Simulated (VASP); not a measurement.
# Te2Mo: single point with LDA

Te2Mo, a slab with vacuum:

```xyz
3
Lattice="3.5185 0.0000 0.0000 -1.7593 3.0021 0.0000 0.0000 0.0000 17.5198" Properties=species:S:1:pos:R:3 pbc="T T T"
Te    0.0000    2.0014   15.7246
Te    0.0000    2.0014    1.7952
Mo    0.0000    0.0000    0.0000
```

This cell differs from its parent crystal: strain +0.0150 x Voigt [1, 0, 0, 0, 0, 0].

| Quantity | Value |
| --- | --- |
| Program | VASP 6.6.1 |
| Task | single point |
| Functional | LDA |
| Potentials or basis | VASP PAW LDA potentials, release 64 (Te, Mo_sv) |
| Cutoff | 520 eV |
| k mesh | 12 × 12 × 2 |
| Occupations | gaussian, width 0.05 eV |
| Spin | no spin polarisation |

```
Largest force          : 0.107 eV/Å
Band gap on the k mesh : 1.18 eV
```

Forces in eV/Å, atoms in the order of the input:
```
Te   0.000  0.054  0.092
Te   0.000  0.054 -0.092
Mo   0.000 -0.107  0.000
```

Levels at points of the mesh, in eV from the valence-band top:
```
           k point  band 10  band 11  band 12  band 13  band 14  band 15  band 16  band 17
(0.00, 0.00, 0.00)    -1.59    -0.87    -0.82    -0.53     3.21     3.35     3.53     3.65
(0.50, 0.00, 0.00)    -2.27    -1.65    -0.76    -0.14     1.53     1.84     3.39     3.90
(0.00, 0.50, 0.00)    -2.40    -1.61    -0.71    -0.31     1.52     1.86     3.39     3.79
(0.00, 0.00, 0.50)    -1.59    -0.87    -0.82    -0.53     3.21     3.35     3.53     3.65
(0.50, 0.00, 0.50)    -2.27    -1.65    -0.76    -0.14     1.53     1.84     3.39     3.90
(0.00, 0.50, 0.50)    -2.40    -1.61    -0.71    -0.31     1.52     1.86     3.39     3.79
```

Wall time 4.5 min on 1 thread of Intel(R) Xeon(R) 6975P-C (Granite Rapids) (shared host), peak memory 0.47 GiB.

Caveat: the cell differs from its parent crystal (strain +0.0150 x Voigt [1, 0, 0, 0, 0, 0]); there is no dipole correction, which matters where the two faces differ; spin-orbit coupling is left out, which moves the levels of the heavy elements.
